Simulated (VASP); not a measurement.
# MnSbSe2S (C2/m) in VASP: a series of runs, part 2 of 2

VASP 6.6.1. The steps go on from the part before.

## (3) Single point, r2SCAN

POSCAR reads:

```
MnSbSe2S
1.0
    0.0000000000      3.8280780000      0.0000000000
    6.3165800000     -1.9140390000      0.0000000000
    0.2124370000      0.0000000000     -9.5823070000
S Sb Se Mn
2 2 4 2
Direct
    0.3633600000      0.7267200000      0.9229000000
    0.6366400000      0.2732800000      0.0771000000
    0.2938500000      0.5877000000      0.3152400000
    0.7061500000      0.4123000000      0.6847600000
    0.0744200000      0.1488400000      0.7419900000
    0.9255800000      0.8511600000      0.2580100000
    0.3611000000      0.7222000000      0.5547700000
    0.6389000000      0.2778000000      0.4452300000
    0.0000000000      0.0000000000      0.5000000000
    0.0000000000      0.0000000000      0.0000000000
```

INCAR.step1 reads:

```
  PREC = Accurate
  ENCUT = 520
  ISMEAR = -1
  SIGMA = 0.1
  LREAL = False
  LASPH = True
  NELM = 60
  NBANDS = 47
  GGA = PE
  ALGO = Normal
  EDIFF = 1E-4
  LWAVE = True
  LCHARG = False
```

INCAR.step2 reads:

```
  PREC = Accurate
  ENCUT = 520
  EDIFF = 1E-7
  ISMEAR = -1
  SIGMA = 0.1
  LREAL = False
  LASPH = True
  NELM = 60
  ALGO = Normal
  ISIF = 2
  LWAVE = False
  LCHARG = False
  METAGGA = R2SCAN
  LMIXTAU = True
  NBANDS = 47
  ISTART = 1
```

KPOINTS reads:

```
Automatic mesh
0
Gamma
  5 5 2
```

Potentials or basis: VASP PAW PBE potentials, release 64 (S, Sb, Se, Mn_pv).

Started as:

```sh
cat potpaw_PBE.64/S/POTCAR potpaw_PBE.64/Sb/POTCAR potpaw_PBE.64/Se/POTCAR potpaw_PBE.64/Mn_pv/POTCAR > POTCAR
cp INCAR.step1 INCAR
mpirun -np 1 vasp_std > vasp.out
cp INCAR.step2 INCAR
mpirun -np 1 vasp_std > vasp.out
```

OUTCAR:

```text
PREC = Accurate
   ENCUT = 520
   EDIFF = 1E-7
   ISMEAR = -1
   LREAL = False
   LASPH = True
   NELM = 60
   ISIF = 2
   METAGGA = R2SCAN
   ISTART = 1

 ion  position               nearest neighbor table
   1  0.363  0.727  0.923-  10 2.69  10 2.69
   2  0.637  0.273  0.077-  10 2.69  10 2.69
   3  0.294  0.588  0.315-   7 2.47   6 2.59   6 2.59   8 2.99   8 2.99
   4  0.706  0.412  0.685-   8 2.47   5 2.59   5 2.59   7 2.99   7 2.99
   5  0.074  0.149  0.742-   9 2.52   4 2.59   4 2.59  10 2.63
   6  0.926  0.851  0.258-   9 2.52   3 2.59   3 2.59  10 2.63
   7  0.361  0.722  0.555-   3 2.47   9 2.64   9 2.64   4 2.99   4 2.99
   8  0.639  0.278  0.445-   4 2.47   9 2.64   9 2.64   3 2.99   3 2.99
   9  0.000  0.000  0.500-   5 2.52   6 2.52   8 2.64   7 2.64   8 2.64   7 2.64
  10  0.000  0.000  0.000-   5 2.63   6 2.63   2 2.69   2 2.69   1 2.69   1 2.69

  LATTYP: Found a base centered monoclinic cell.
 ALAT       =    12.6331600000
 B/A-ratio  =     0.3030182472
 C/A-ratio  =     0.7586907428
 COS(beta)  =    -0.0221642673

  Lattice vectors:

 A1 = (  -6.3165800000,  -1.9140390000,   0.0000000000)
 A2 = (  -6.3165800000,   1.9140390000,   0.0000000000)
 A3 = (   0.2124370000,   0.0000000000,  -9.5823070000)

Analysis of symmetry for initial positions (statically):
=====================================================================
 Subroutine PRICEL returns:
 Original cell was already a primitive cell.

 Routine SETGRP: Setting up the symmetry group for a
 base centered monoclinic supercell.

 Subroutine GETGRP returns: Found  4 space group operations
 (whereof  4 operations were pure point group operations)
 out of a pool of  4 trial point group operations.

The static configuration has the point symmetry C_2h.

Analysis of symmetry for dynamics (positions and initial velocities):
=====================================================================
 Subroutine PRICEL returns:
[... 143 lines left out ...]
   METAGGA = R2SCAN    functional components
   LHFCALC =     F    Hartree Fock is set to
   AEXX    =    0.0000 exact exchange contribution
   IVDW    =     0    specifies the selected vdW correction
   LEPSILON=     F    determine dielectric tensor
   LRPA    =     F    only Hartree local field effects (RPA)
 non-spin polarized calculation
  energy-cutoff  :      520.00
  volume of cell :      231.70
 maximum number of plane-waves:      6264
   NGX = 15   NGY = 25   NGZ = 35

 number of electron      72.0000000 magnetization

 Free energy of the ion-electron system (eV)
  ---------------------------------------------------
  ext. energy  EPLUGINS =         0.00000000
  ---------------------------------------------------
  free energy    TOTEN  =      -151.53573062 eV

  energy without entropy =     -151.07078671  energy(sigma->0) =     -151.30325866

 E-fermi :   4.6617     XC(G=0): -10.2096

 val. band max:        4.6396139895   @ k =   0.2000  -0.0000   0.0000
 cond. band min:       4.6667354698   @ k =   0.0000   0.4000   0.0000
 fundamental gap:      0.0271214802
 Fermi energy:         4.6616933127

 k-point     1 :       0.0000    0.0000    0.0000
  band No.  band energies     occupation
      1     -45.0853      2.00000
      2     -45.0424      2.00000
      3     -44.9287      2.00000
      4     -44.5491      2.00000
      5     -44.5461      2.00000
      6     -44.5179      2.00000
[... 889 lines left out ...]
     46       8.2978      0.00000
     47       8.4497      0.00000

------------------------ aborting loop because EDIFF is reached ----------------------------------------

  FORCE on cell =-STRESS in cart. coord.  units (eV):
  Direction    XX          YY          ZZ          XY          YZ          ZX
  --------------------------------------------------------------------------------------
  -------------------------------------------------------------------------------------
  Total       -4.9836958     -6.8863011     -0.2615850      0.0000000      0.0000000      2.2729981
  in kB      -34.4611092    -47.6171866     -1.8088001      0.0000000      0.0000000     15.7172585
  external PRESSURE =     -27.9623653 kB  Pullay stress =       0.0000000 kB

 VOLUME and BASIS-vectors are now :
 -----------------------------------------------------------------------------
  energy-cutoff  :      520.00
  volume of cell :      231.70
      direct lattice vectors                 reciprocal lattice vectors
     0.000000000  3.828078000  0.000000000     0.079156759  0.261227697  0.001754883
     6.316580000 -1.914039000  0.000000000     0.158313518  0.000000000  0.003509765
     0.212437000  0.000000000 -9.582307000     0.000000000  0.000000000 -0.104359002

 POSITION                                       TOTAL-FORCE (eV/Angst)
 -----------------------------------------------------------------------------------
      4.78644      0.00000     -8.84351         2.199396     -0.000000     -1.082622
      1.74257      1.91404     -0.73880        -2.199396      0.000000      1.082622
      3.77922      0.00000     -3.02073        -1.779506     -0.000000      2.304965
      2.74979      1.91404     -6.56158         1.779506      0.000000     -2.304965
      1.09779      0.00000     -7.10998        -1.943725      0.000000     -0.668062
      5.43123      1.91404     -2.47233         1.943725      0.000000      0.668062
      4.67969      0.00000     -5.31598         2.049763      0.000000     -1.218776
      1.84933      1.91404     -4.26633        -2.049763      0.000000      1.218776
      0.10622      0.00000     -4.79115         0.000000     -0.000000      0.000000
      0.00000      0.00000      0.00000         0.000000     -0.000000      0.000000
 -----------------------------------------------------------------------------------
    total drift:                                0.000000     -0.000000     -0.000000

  FREE ENERGIE OF THE ION-ELECTRON SYSTEM (eV)
  ---------------------------------------------------
  free  energy   TOTEN  =      -151.5357306193 eV

  energy  without entropy=     -151.0707867063  energy(sigma->0) =     -151.30325866
```

OUTCAR.step1:

```text
PREC = Accurate
   ENCUT = 520
   ISMEAR = -1
   LREAL = False
   LASPH = True
   NELM = 60
[... 1144 lines left out ...]
      1.84933      1.91404     -4.26633        -2.198209     -0.000000      1.427775
      0.10622      0.00000     -4.79115         0.000000      0.000000      0.000000
      0.00000      0.00000      0.00000         0.000000     -0.000000      0.000000
 -----------------------------------------------------------------------------------
    total drift:                                0.000000     -0.000000     -0.000000

  FREE ENERGIE OF THE ION-ELECTRON SYSTEM (eV)
  ---------------------------------------------------
  free  energy   TOTEN  =       -46.1626864451 eV

  energy  without entropy=      -45.6542256003  energy(sigma->0) =      -45.90845602
```

OSZICAR.step1:

```text
N       E                     dE             d eps       ncg     rms          rms(c)
DAV:   1     0.598037871955E+03    0.59804E+03   -0.33472E+04  1892   0.140E+03
DAV:   2     0.133680778165E+02   -0.58467E+03   -0.55953E+03  1882   0.329E+02
DAV:   3    -0.504954013178E+02   -0.63863E+02   -0.61572E+02  2177   0.105E+02
DAV:   4    -0.528457879744E+02   -0.23504E+01   -0.23154E+01  2051   0.192E+01
DAV:   5    -0.528949790521E+02   -0.49191E-01   -0.49100E-01  2121   0.315E+00    0.259E+01
DAV:   6    -0.102114983164E+03   -0.49220E+02   -0.39795E+02  1892   0.794E+01    0.829E+01
DAV:   7    -0.609297116933E+02    0.41185E+02   -0.79274E+01  1978   0.636E+01    0.480E+01
DAV:   8    -0.532180141215E+02    0.77117E+01   -0.74410E+01  2095   0.272E+01    0.335E+01
DAV:   9    -0.469035881648E+02    0.63144E+01   -0.34991E+01  2239   0.385E+01    0.123E+01
DAV:  10    -0.468221593133E+02    0.81429E-01   -0.12604E+01  1827   0.112E+01    0.182E+01
DAV:  11    -0.461990096655E+02    0.62315E+00   -0.51152E+00  2194   0.517E+00    0.364E+00
DAV:  12    -0.462171841804E+02   -0.18175E-01   -0.75708E-01  1961   0.243E+00    0.529E+00
DAV:  13    -0.461906388603E+02    0.26545E-01   -0.71343E-02  2237   0.108E+00    0.396E+00
DAV:  14    -0.461721007609E+02    0.18538E-01   -0.31456E-02  2022   0.496E-01    0.236E+00
DAV:  15    -0.461648641759E+02    0.72366E-02   -0.21444E-02  2190   0.318E-01    0.116E+00
DAV:  16    -0.461628668071E+02    0.19974E-02   -0.11941E-02  2172   0.365E-01    0.382E-01
DAV:  17    -0.461626144436E+02    0.25236E-03   -0.68031E-04  1533   0.127E-01    0.196E-01
DAV:  18    -0.461626864451E+02   -0.72001E-04   -0.17289E-04  1028   0.593E-02
   1 F= -.46162686E+02 E0= -.45908456E+02  d E =-.508461E+00
```

Wall time 16 min (1 thread of Intel Xeon 6975P-C (Granite Rapids), shared host); peak memory 0.47 GiB.

Results:

- Free energy: -151.5357 eV
- Pressure: -2.8 GPa
- Largest force: 2.912 eV/Å
- Band gap on the k mesh: zero (bands 36 and 37 overlap by 0.12 eV)

Forces in eV/Å, atoms in the order of the input:
```
S    2.199  0.000 -1.083
S   -2.199  0.000  1.083
Sb  -1.780  0.000  2.305
Sb   1.780  0.000 -2.305
Se  -1.944  0.000 -0.668
Se   1.944  0.000  0.668
Se   2.050  0.000 -1.219
Se  -2.050  0.000  1.219
Mn   0.000  0.000  0.000
Mn   0.000  0.000  0.000
```

Stress tensor (GPa, compression positive):
```
-3.45  0.00  1.57
 0.00 -4.76  0.00
 1.57  0.00 -0.18
```

Levels at points of the mesh, in eV from the Fermi level:
```
           k point  band 33  band 34  band 35  band 36  band 37  band 38  band 39  band 40
(0.00, 0.00, 0.00)    -0.46    -0.29    -0.28    -0.21    -0.14     0.06     0.87     0.98
(0.00, 0.00, 0.50)    -0.43    -0.29    -0.26    -0.26     0.04     0.17     0.88     1.15
```

Caveat: the PAW data sets were made with another functional, which shifts forces and pressure a little; spin-orbit coupling is left out, which moves the levels of the heavy elements; the run has no spin polarisation; semilocal functionals often make such compounds metallic where correlation or magnetic order opens a gap, which also shifts bond lengths.

The gap in the log of VASP goes by the Fermi energy; the results here count the filled bands.